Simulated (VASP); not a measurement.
# Pd (Fm-3m) in VASP: relaxation of cell and atoms with LDA

Aim: the relaxation of cell and atoms of Pd with LDA.

Everything below comes from runs of VASP 6.6.1. Logs are shortened: lines on timing, memory, paths and dates and some standing lists are left out, and cuts for length are marked.

## Step 1: The cell of the first run

Symmetry: Fm-3m, No. 225, cubic system. Conventional cell: a = 3.893 Å, b = 3.893 Å, c = 3.893 Å, α = 90.00°, β = 90.00°, γ = 90.00°. Pd (site symmetry m-3m) has 12 Pd at 2.75 Å within 3.6 Å.

## Step 2: Relaxation of cell and atoms, LDA

Contents of INCAR:

```
  PREC = Accurate
  ENCUT = 500
  EDIFF = 1E-7
  ISMEAR = -1
  SIGMA = 0.05
  LREAL = F
  LASPH = T
  NELM = 120
  ALGO = Normal
  ISIF = 3
  LWAVE = F
  LCHARG = F
  GGA = CA
  IBRION = 2
  NSW = 60
  EDIFFG = -0.03
  GGA_COMPAT = F
  NELMIN = 4
```

Contents of KPOINTS:

```
regular mesh
0
Gamma
  11 11 11
```

Contents of POSCAR:

```
Pd
1.0
    0.0000000000      1.9465000000      1.9465000000
    1.9465000000      0.0000000000      1.9465000000
    1.9465000000      1.9465000000      0.0000000000
Pd
1
Direct
    0.0000000000      0.0000000000      0.0000000000
```

Potentials or basis: VASP PAW LDA potentials, release 64 (Pd).

Launch:

```console
$ cat potpaw_LDA.64/Pd/POTCAR > POTCAR
$ mpirun -np 1 vasp_std > vasp.out
```

OUTCAR:

```text
PREC = Accurate
   ENCUT = 500
   EDIFF = 1E-7
   ISMEAR = -1
   LREAL = F
   LASPH = T
   NELM = 120
   ISIF = 3
   GGA = CA
   IBRION = 2
   NSW = 60
   EDIFFG = -0.03
   NELMIN = 4

 ion  position               nearest neighbor table
   1  0.000  0.000  0.000-

  LATTYP: Found a face centered cubic cell.
 ALAT       =     3.8930000000

  Lattice vectors:

 A1 = (   0.0000000000,   1.9465000000,   1.9465000000)
 A2 = (   1.9465000000,   0.0000000000,   1.9465000000)
 A3 = (   1.9465000000,   1.9465000000,   0.0000000000)

Analysis of symmetry for initial positions (statically):
=====================================================================
 Subroutine PRICEL returns:
 Original cell was already a primitive cell.

 Routine SETGRP: Setting up the symmetry group for a
 face centered cubic supercell.

 Subroutine GETGRP returns: Found 48 space group operations
 (whereof 48 operations were pure point group operations)
 out of a pool of 48 trial point group operations.

The static configuration has the point symmetry O_h .

Analysis of symmetry for dynamics (positions and initial velocities):
=====================================================================
 Subroutine PRICEL returns:
 Original cell was already a primitive cell.

 Routine SETGRP: Setting up the symmetry group for a
 face centered cubic supercell.

 Subroutine GETGRP returns: Found 48 space group operations
 (whereof 48 operations were pure point group operations)
 out of a pool of 48 trial point group operations.

The dynamic configuration has the point symmetry O_h .

 Subroutine INISYM returns: Found 48 space group operations
 (whereof 48 operations are pure point group operations),
 and found     1 'primitive' translations

----------------------------------------------------------------------------------------

                                     Primitive cell

  volume of cell :      14.7500

  direct lattice vectors                    reciprocal lattice vectors
     0.000000000  1.946500000  1.946500000    -0.256871307  0.256871307  0.256871307
     1.946500000  0.000000000  1.946500000     0.256871307 -0.256871307  0.256871307
     1.946500000  1.946500000  0.000000000     0.256871307  0.256871307 -0.256871307

  length of vectors
     2.752766699  2.752766699  2.752766699     0.444914156  0.444914156  0.444914156

  position of ions in fractional coordinates (direct lattice)
     0.000000000  0.000000000  0.000000000

  ion indices of the primitive-cell ions
   primitive index   ion index
                 1           1

----------------------------------------------------------------------------------------

 KPOINTS: regular mesh

Automatic generation of k-mesh.
 Grid dimensions read from file:
 generate k-points for:   11   11   11

 Generating k-lattice:

  Cartesian coordinates                     Fractional coordinates (reciprocal lattice)
    -0.023351937  0.023351937  0.023351937     0.090909091  0.000000000  0.000000000
     0.023351937 -0.023351937  0.023351937     0.000000000  0.090909091  0.000000000
     0.023351937  0.023351937 -0.023351937     0.000000000  0.000000000  0.090909091

  Length of vectors
     0.040446741  0.040446741  0.040446741

  Shift w.r.t. Gamma in fractional coordinates (k-lattice)
     0.000000000  0.000000000  0.000000000

 Subroutine IBZKPT returns following result:
 ===========================================

 Found     56 irreducible k-points:

 Following reciprocal coordinates:
            Coordinates               Weight
  0.000000  0.000000  0.000000      1.000000
  0.090909  0.000000  0.000000      8.000000
  0.181818  0.000000  0.000000      8.000000
  0.272727  0.000000  0.000000      8.000000
  0.363636  0.000000  0.000000      8.000000
  0.454545  0.000000  0.000000      8.000000
[... 16 lines left out ...]
 -0.272727  0.181818  0.000000     24.000000
 -0.181818  0.181818  0.000000     12.000000
 [... further k-points ...]
   k-points           NKPTS =     56   k-points in BZ     NKDIM =     56   number of bands    NBANDS=      9
   number of dos      NEDOS =    301   number of ions     NIONS =      1
   total plane-waves  NPLWV =   8000
   dimension x,y,z NGX =    20 NGY =   20 NGZ =   20
   dimension x,y,z NGXF=    40 NGYF=   40 NGZF=   40
   ions per type =               1
   NGX,Y,Z   is equivalent  to a cutoff of  12.08, 12.08, 12.08 a.u.
   NGXF,Y,Z  is equivalent  to a cutoff of  24.16, 24.16, 24.16 a.u.
 SYSTEM =  unknown system
   PREC   = accura    normal or accurate (medium, high low for compatibility)
   ISTART =      0    job   : 0-new  1-cont  2-samecut
   ICHARG =      2    charge: 1-file 2-atom 10-const
   ISPIN  =      1    spin polarized calculation?
   LNONCOLLINEAR =      F non collinear calculations
   LSORBIT =      F    spin-orbit coupling
   LASPH  =      T    aspherical Exc in radial PAW
   ENCUT  =  500.0 eV  36.75 Ry    6.06 a.u.   5.02  5.02  5.02*2*pi/ulx,y,z
   NELM   =    120;   NELMIN=  4; NELMDL= -5     # of ELM steps
   EDIFF  = 0.1E-06   stopping-criterion for ELM
   LREAL  =      F    real-space projection
   EDIFFG = -.3E-01   stopping-criterion for IOM
   NSW    =     60    number of steps for IOM
   IBRION =      2    ionic relax: 0-MD 1-quasi-New 2-CG
   NFREE  =      1    steps in history (QN), initial steepest desc. (CG)
   ISIF   =      3    stress and relaxation
   ISYM   =      2    0-nonsym 1-usesym 2-fastsym
   POTIM  = 0.5000    time-step for ionic-motion
   TEBEG  =    0.0;   TEEND  =   0.0 temperature during run
   PSTRESS=    0.0 pullay stress
   NELECT =      10.0000    total number of electrons
   NUPDOWN=      -1.0000    fix difference up-down
   EMIN   =  10.00;   EMAX   =-10.00  energy-range for DOS
   EFERMI =   0.00;   METHOD = LEGACY
   ISMEAR =    -1;   SIGMA  =   0.05  broadening in eV -4-tet -1-fermi 0-gaus
   EFERMI_NEDOS =   21; number of points for ismear=-14 and -15
   IALGO  =     38    algorithm
   IMIX   =      4    mixing-type and parameters
     AMIX     =   0.40;   BMIX     =  1.00
     AMIX_MAG =   1.60;   BMIX_MAG =  1.00
  volume/ion in A,a.u.               =      14.75        99.54
  Fermi-wavevector in a.u.,A,eV,Ry     =   1.438171  2.717748 28.141404  2.068335
  Thomas-Fermi vector in A             =   2.557167
   LORBIT       =      0    0 simple, 1 ext, 2 COOP (PROOUT), +10 PAW based schemes
   GGA     = CA    functional components
   LHFCALC =     F    Hartree Fock is set to
   AEXX    =    0.0000 exact exchange contribution
   IVDW    =     0    specifies the selected vdW correction
   LEPSILON=     F    determine dielectric tensor
   LRPA    =     F    only Hartree local field effects (RPA)
 conjugate gradient relaxation of ions
 non-spin polarized calculation
  energy-cutoff  :      500.00
  volume of cell :       14.75
 maximum number of plane-waves:       383
   NGX =  9   NGY =  9   NGZ =  9

--------------------------------------- Ionic step        1  -------------------------------------------

 number of electron      10.0000000 magnetization

 number of electron       9.9999999 magnetization

 Free energy of the ion-electron system (eV)
  ---------------------------------------------------
  ext. energy  EPLUGINS =         0.00000000
  ---------------------------------------------------
  free energy    TOTEN  =        -6.47401491 eV

  energy without entropy =       -6.45261530  energy(sigma->0) =       -6.46331511

 E-fermi :   9.6235     XC(G=0): -13.5158

 val. band max:        9.6004506079   @ k =  -0.4545   0.3636   0.0909
 cond. band min:       9.6333775540   @ k =   0.4545   0.1818   0.0000
 fundamental gap:      0.0329269461
 Fermi energy:         9.6235248581

 k-point     1 :       0.0000    0.0000    0.0000
  band No.  band energies     occupation
      1       2.3543      2.00000
      2       6.7310      2.00000
      3       6.7310      2.00000
      4       6.7310      2.00000
      5       8.3763      2.00000
      6       8.3763      2.00000
      7      26.7245      0.00000
      8      31.4411      0.00000
      9      31.4411      0.00000

 k-point     2 :       0.0909    0.0000    0.0000
  band No.  band energies     occupation
      1       2.6513      2.00000
      2       6.6296      2.00000
      3       6.8315      2.00000
      4       6.8315      2.00000
      5       8.3308      2.00000
      6       8.3308      2.00000
      7      27.0213      0.00000
      8      29.7604      0.00000
      9      31.7837      0.00000
[... 321 lines left out ...]
 POSITION                                       TOTAL-FORCE (eV/Angst)
 -----------------------------------------------------------------------------------
      0.00000      0.00000      0.00000         0.000000     -0.000000      0.000000
 -----------------------------------------------------------------------------------
    total drift:                                0.000000      0.000000      0.000000

  FREE ENERGIE OF THE ION-ELECTRON SYSTEM (eV)
  ---------------------------------------------------
  free  energy   TOTEN  =        -6.4406653923 eV

  energy  without entropy=       -6.4208988525  energy(sigma->0) =       -6.43078212

--------------------------------------- Ionic step        3  -------------------------------------------

 number of electron      10.0000005 magnetization

 Free energy of the ion-electron system (eV)
  ---------------------------------------------------
  ext. energy  EPLUGINS =         0.00000000
  ---------------------------------------------------
  free energy    TOTEN  =        -6.48781399 eV

  energy without entropy =       -6.46706699  energy(sigma->0) =       -6.47744049

 E-fermi :  10.2803     XC(G=0): -13.7450

 val. band max:       10.2596512828   @ k =  -0.4545   0.3636   0.0909
 cond. band min:      10.2959948588   @ k =   0.4545   0.1818   0.0000
 fundamental gap:      0.0363435760
 Fermi energy:        10.2803479263

 k-point     1 :       0.0000    0.0000    0.0000
  band No.  band energies     occupation
      1       2.7140      2.00000
      2       7.2095      2.00000
      3       7.2095      2.00000
      4       7.2095      2.00000
      5       8.9575      2.00000
      6       8.9575      2.00000
      7      27.3837      0.00000
      8      32.3174      0.00000
      9      32.3174      0.00000

 k-point     2 :       0.0909    0.0000    0.0000
  band No.  band energies     occupation
      1       3.0208      2.00000
      2       7.1007      2.00000
      3       7.3157      2.00000
      4       7.3157      2.00000
      5       8.9082      2.00000
      6       8.9082      2.00000
      7      27.7184      0.00000
      8      30.6316      0.00000
      9      32.6931      0.00000
[... 286 lines left out ...]
 POSITION                                       TOTAL-FORCE (eV/Angst)
 -----------------------------------------------------------------------------------
      0.00000      0.00000      0.00000        -0.000000      0.000000     -0.000000
 -----------------------------------------------------------------------------------
    total drift:                                0.000000      0.000000      0.000000

  FREE ENERGIE OF THE ION-ELECTRON SYSTEM (eV)
  ---------------------------------------------------
  free  energy   TOTEN  =        -6.4878139949 eV

  energy  without entropy=       -6.4670669937  energy(sigma->0) =       -6.47744049

 reached required accuracy - stopping structural energy minimisation
```

It took 9.8 s on 1 thread of Intel Xeon 8481C, shared host; peak memory 0.13 GiB.

What came out:

| Property | Result |
| --- | --- |
| Free energy | -6.4878 eV |
| Relaxed volume | 14.21 Å³/atom |
| Relaxed cell | a = 2.719 Å, b = 2.719 Å, c = 2.719 Å, α = 60.00°, β = 60.00°, γ = 60.00° |
| Space group after relaxing (to 0.1 Å) | Fm-3m (No. 225) |
| Energy gained by relaxing | 13.8 meV/atom |
| Ionic steps | 3 |
| Pressure after relaxing | -0.2 GPa |
| Band gap on the k mesh | zero (bands 5 and 6 overlap by 1.61 eV) |

Step by step:
```csv
step,energy change (eV),largest force (eV/Å),pressure (GPa),volume (Å³)
1,0.0000,0.0000,-7.70,14.75
2,0.0333,0.0000,17.78,13.29
3,-0.0138,0.0000,-0.17,14.21
```

Final structure:
```
Pd
1.0
     0.00000    1.92243    1.92243
     1.92243    0.00000    1.92243
     1.92243    1.92243    0.00000
Pd
1
Direct
  0.00000 0.00000 0.00000
```

LDA usually gives volumes a few per cent too small. Zero-point motion and thermal expansion aren't in these numbers.

The gap in the log of VASP goes by the Fermi energy; the results here count the filled bands.